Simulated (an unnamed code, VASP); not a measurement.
## One calculation of CdRe2, two programs

```
Cd Re
1.0
     0.00000    3.73961    3.73961
     3.73961    0.00000    3.73961
     3.73961    3.73961    0.00000
Cd Re
2 4
Direct
  0.00000 0.00000 0.00000
  0.25000 0.25000 0.25000
  0.62500 0.62500 0.62500
  0.12500 0.62500 0.62500
  0.62500 0.62500 0.12500
  0.62500 0.12500 0.62500
```

Change from the starting cell: species swapped into the ErPt2 type (Fd-3m, No. 227).

Alike in both runs: functional PBE; k mesh 4 × 4 × 4; occupations gaussian, width 0.1 eV; no spin polarisation.

The unnamed code relaxed the structure, and its values are those at the end. VASP's run is a single point on that final structure, the one shown.

```csv
,VASP,unnamed code
version,VASP 6.6.1,unnamed code
potentials or method,"VASP PAW PBE potentials, release 64 (Cd, Re)","scalar-relativistic, plane waves, PAW"
plane-wave cutoff (eV),520,420
valence electrons in the cell,52,100
```

|  | VASP | unnamed code | unnamed code less VASP |
| --- | --- | --- | --- |
| gap on the k mesh at the Fermi level (eV) | none | none | - |
| pressure (GPa) | -0.2 | 0.0 | +0.12 |

A gap of «none» marks a metal or a gap that the smearing closes. The functional is the same, so the differences come from potentials, cutoffs and numerics. VASP's potentials hold 52 valence electrons a cell and the unnamed code's 100, so a difference there can come from the potentials and not from the codes.

The k mesh is coarse, so the values compare programs but aren't converged. Neither program's run includes spin-orbit coupling.

Time and hardware:

|  | unnamed code | VASP |
| --- | --- | --- |
| wall time | 20 s | not given |
| run on | 1 thread | 1 core |
| processor | Arm Neoverse V1 | Intel Xeon Platinum 8259CL (Skylake/Cascade Lake) |
| launch command | `dft run input.yaml --threads 1 --pin off --max-ram 2048MiB --backend cpu --events-out ev --progress --plain --runs-dir out` | `mpirun -np 1 vasp_std > vasp.out` |

Each run was timed once on a host shared with other jobs, which can slow it. The unnamed code's time covers its whole relaxation, of 5 steps. The unnamed code was a development build. These times show the scale of the cost.
